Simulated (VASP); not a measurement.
# BeOs3 (Pm-3m) in VASP: single point with r2SCAN

Aim: the single point of BeOs3 with r2SCAN.

Program: VASP 6.6.1. These are calculated values, not measurements. Logs are shortened: lines on timing, memory, paths and dates and some standing lists are left out, and cuts for length are marked.

## Step 1: The cell of the first run

Symmetry: Pm-3m, No. 221, cubic system. The conventional cell has a = 3.710 Å, b = 3.710 Å, c = 3.710 Å, α = 90.00°, β = 90.00°, γ = 90.00°. Within 3.5 Å of Os (site symmetry 4/mmm) lie 8 Os at 2.62 Å and 4 Be at 2.62 Å. Within 3.5 Å of Be (site symmetry m-3m) lie 12 Os at 2.62 Å.

## Step 2: Single point, r2SCAN

Input file POSCAR:

```
BeOs3
1.0
    3.7095390000      0.0000000000      0.0000000000
    0.0000000000      3.7095390000      0.0000000000
    0.0000000000      0.0000000000      3.7095390000
Os Be
3 1
Direct
    0.0000000000      0.5000000000      0.5000000000
    0.5000000000      0.0000000000      0.5000000000
    0.5000000000      0.5000000000      0.0000000000
    0.0000000000      0.0000000000      0.0000000000
```

Input file INCAR.step1:

```
PREC = Accurate ; ENCUT = 660
ISMEAR = -1 ; SIGMA = 0.1
LREAL = False ; LASPH = True
NELM = 120 ; NBANDS = 21
GGA = PE ; ALGO = Normal
EDIFF = 1E-5 ; LWAVE = True
LCHARG = False ; GGA_COMPAT = False
```

Input file INCAR.step2:

```
PREC = Accurate ; ENCUT = 660
EDIFF = 1E-6 ; ISMEAR = -1
SIGMA = 0.1 ; LREAL = False
LASPH = True ; NELM = 120
ALGO = Normal ; ISIF = 2
LWAVE = False ; LCHARG = False
METAGGA = R2SCAN ; LMIXTAU = True
NBANDS = 21 ; ISTART = 1
GGA_COMPAT = False
```

Input file KPOINTS:

```
Automatic mesh
0
Gamma
  9 9 9
```

Potentials or basis: VASP PAW PBE potentials, release 64 (Os, Be).

Launch:

```bash
$ cat potpaw_PBE.64/Os/POTCAR potpaw_PBE.64/Be/POTCAR > POTCAR
$ cp INCAR.step1 INCAR
$ mpirun -np 1 vasp_std > vasp.out
$ cp INCAR.step2 INCAR
$ mpirun -np 1 vasp_std > vasp.out
```

OUTCAR:

```text
PREC = Accurate
   ENCUT = 660
   EDIFF = 1E-6
   ISMEAR = -1
   LREAL = False
   LASPH = True
   NELM = 120
   ISIF = 2
   METAGGA = R2SCAN
   ISTART = 1

 ion  position               nearest neighbor table
   1  0.000  0.500  0.500-   2 2.62   3 2.62   4 2.62   3 2.62   4 2.62   2 2.62   4 2.62   4 2.62
                             2 2.62   3 2.62   3 2.62   2 2.62
   2  0.500  0.000  0.500-   1 2.62   3 2.62   4 2.62   3 2.62   4 2.62   1 2.62   3 2.62   3 2.62
                             1 2.62   4 2.62   4 2.62   1 2.62
   3  0.500  0.500  0.000-   1 2.62   2 2.62   4 2.62   1 2.62   2 2.62   2 2.62   4 2.62   2 2.62
                             1 2.62   4 2.62   1 2.62   4 2.62
   4  0.000  0.000  0.000-   1 2.62   2 2.62   3 2.62   1 2.62   2 2.62   1 2.62   3 2.62   1 2.62
                             2 2.62   3 2.62   2 2.62   3 2.62

  LATTYP: Found a simple cubic cell.
 ALAT       =     3.7095390000

  Lattice vectors:

 A1 = (   3.7095390000,   0.0000000000,   0.0000000000)
 A2 = (   0.0000000000,   3.7095390000,   0.0000000000)
 A3 = (   0.0000000000,   0.0000000000,   3.7095390000)

Analysis of symmetry for initial positions (statically):
=====================================================================
 Subroutine PRICEL returns:
 Original cell was already a primitive cell.

 Routine SETGRP: Setting up the symmetry group for a
 simple cubic supercell.

 Subroutine GETGRP returns: Found 48 space group operations
 (whereof 48 operations were pure point group operations)
 out of a pool of 48 trial point group operations.

The static configuration has the point symmetry O_h .

Analysis of symmetry for dynamics (positions and initial velocities):
=====================================================================
 Subroutine PRICEL returns:
 Original cell was already a primitive cell.

 Routine SETGRP: Setting up the symmetry group for a
 simple cubic supercell.

 Subroutine GETGRP returns: Found 48 space group operations
 (whereof 48 operations were pure point group operations)
 out of a pool of 48 trial point group operations.

The dynamic configuration has the point symmetry O_h .

 Subroutine INISYM returns: Found 48 space group operations
 (whereof 48 operations are pure point group operations),
 and found     1 'primitive' translations

----------------------------------------------------------------------------------------

                                     Primitive cell

  volume of cell :      51.0458

[... 86 lines left out ...]
   ISPIN  =      1    spin polarized calculation?
   LNONCOLLINEAR =      F non collinear calculations
   LSORBIT =      F    spin-orbit coupling
   LASPH  =      T    aspherical Exc in radial PAW
   ENCUT  =  660.0 eV  48.51 Ry    6.96 a.u.   7.77  7.77  7.77*2*pi/ulx,y,z
   NELM   =    120;   NELMIN=  2; NELMDL=  0     # of ELM steps
   EDIFF  = 0.1E-05   stopping-criterion for ELM
   LREAL  =      F    real-space projection
[... 7 lines left out ...]
   TEBEG  =    0.0;   TEEND  =   0.0 temperature during run
   PSTRESS=    0.0 pullay stress
   NELECT =      26.0000    total number of electrons
   NUPDOWN=      -1.0000    fix difference up-down
   EMIN   =  10.00;   EMAX   =-10.00  energy-range for DOS
   EFERMI =   0.00;   METHOD = LEGACY
   ISMEAR =    -1;   SIGMA  =   0.10  broadening in eV -4-tet -1-fermi 0-gaus
   EFERMI_NEDOS =   21; number of points for ismear=-14 and -15
   IALGO  =     38    algorithm
   IMIX   =      4    mixing-type and parameters
     AMIX     =   0.40;   BMIX     =  1.00
     AMIX_MAG =   1.60;   BMIX_MAG =  1.00
  volume/ion in A,a.u.               =      12.76        86.12
  Fermi-wavevector in a.u.,A,eV,Ry     =   1.307413  2.470652 23.256816  1.709328
  Thomas-Fermi vector in A             =   2.438149
   LORBIT       =      0    0 simple, 1 ext, 2 COOP (PROOUT), +10 PAW based schemes
   METAGGA = R2SCAN    functional components
   LHFCALC =     F    Hartree Fock is set to
   AEXX    =    0.0000 exact exchange contribution
   IVDW    =     0    specifies the selected vdW correction
   LEPSILON=     F    determine dielectric tensor
   LRPA    =     F    only Hartree local field effects (RPA)
 non-spin polarized calculation
  energy-cutoff  :      660.00
  volume of cell :       51.05
 maximum number of plane-waves:      1979
 NGX is ok and might be reduce to    32

 number of electron      25.9999999 magnetization

 Free energy of the ion-electron system (eV)
  ---------------------------------------------------
  ext. energy  EPLUGINS =         0.00000000
  ---------------------------------------------------
  free energy    TOTEN  =      -161.50361962 eV

  energy without entropy =     -161.36423143  energy(sigma->0) =     -161.43392553

 E-fermi :   8.6512     XC(G=0): -14.5413

 val. band max:        8.6366121738   @ k =   0.4444   0.1111   0.1111
 cond. band min:       8.6560021407   @ k =   0.3333   0.2222   0.0000
 fundamental gap:      0.0193899669
 Fermi energy:         8.6512314266

 k-point     1 :       0.0000    0.0000    0.0000
  band No.  band energies     occupation
      1      -2.7626      2.00000
      2      -0.0449      2.00000
      3       2.1638      2.00000
      4       2.1638      2.00000
      5       2.1638      2.00000
      6       2.3971      2.00000
[... 565 lines left out ...]
     20      16.3526      0.00000
     21      18.7782      0.00000

 [... further k-points ...]

------------------------ aborting loop because EDIFF is reached ----------------------------------------

  FORCE on cell =-STRESS in cart. coord.  units (eV):
  Direction    XX          YY          ZZ          XY          YZ          ZX
  --------------------------------------------------------------------------------------
  -------------------------------------------------------------------------------------
  Total        3.8272712      3.8272712      3.8272712      0.0000000      0.0000000      0.0000000
  in kB      120.1268256    120.1268256    120.1268256      0.0000000      0.0000000      0.0000000
  external PRESSURE =     120.1268256 kB  Pullay stress =       0.0000000 kB

 VOLUME and BASIS-vectors are now :
 -----------------------------------------------------------------------------
  energy-cutoff  :      660.00
  volume of cell :       51.05
      direct lattice vectors                 reciprocal lattice vectors
     3.709539000  0.000000000  0.000000000     0.269575276  0.000000000  0.000000000
     0.000000000  3.709539000  0.000000000     0.000000000  0.269575276  0.000000000
     0.000000000  0.000000000  3.709539000     0.000000000  0.000000000  0.269575276

 POSITION                                       TOTAL-FORCE (eV/Angst)
 -----------------------------------------------------------------------------------
      0.00000      1.85477      1.85477         0.000000      0.000000      0.000000
      1.85477      0.00000      1.85477         0.000000      0.000000      0.000000
      1.85477      1.85477      0.00000         0.000000      0.000000      0.000000
      0.00000      0.00000      0.00000         0.000000      0.000000      0.000000
 -----------------------------------------------------------------------------------
    total drift:                                0.000000     -0.000000     -0.000000

  FREE ENERGIE OF THE ION-ELECTRON SYSTEM (eV)
  ---------------------------------------------------
  free  energy   TOTEN  =      -161.5036196214 eV

  energy  without entropy=     -161.3642314344  energy(sigma->0) =     -161.43392553
```

Run time: 2 min. Hardware: 1 thread of Intel Xeon 8481C, shared host; peak memory 0.21 GiB.

What came out:

| Item | Value |
| --- | --- |
| Free energy | -161.5036 eV |
| Pressure | 12.0 GPa |
| Band gap on the k mesh | zero (bands 13 and 14 overlap by 1.79 eV) |

Caveat: the cell stands under pressure; the PAW data sets were made with another functional, which shifts forces and pressure a little; spin-orbit coupling is left out, which moves the levels of the heavy elements.
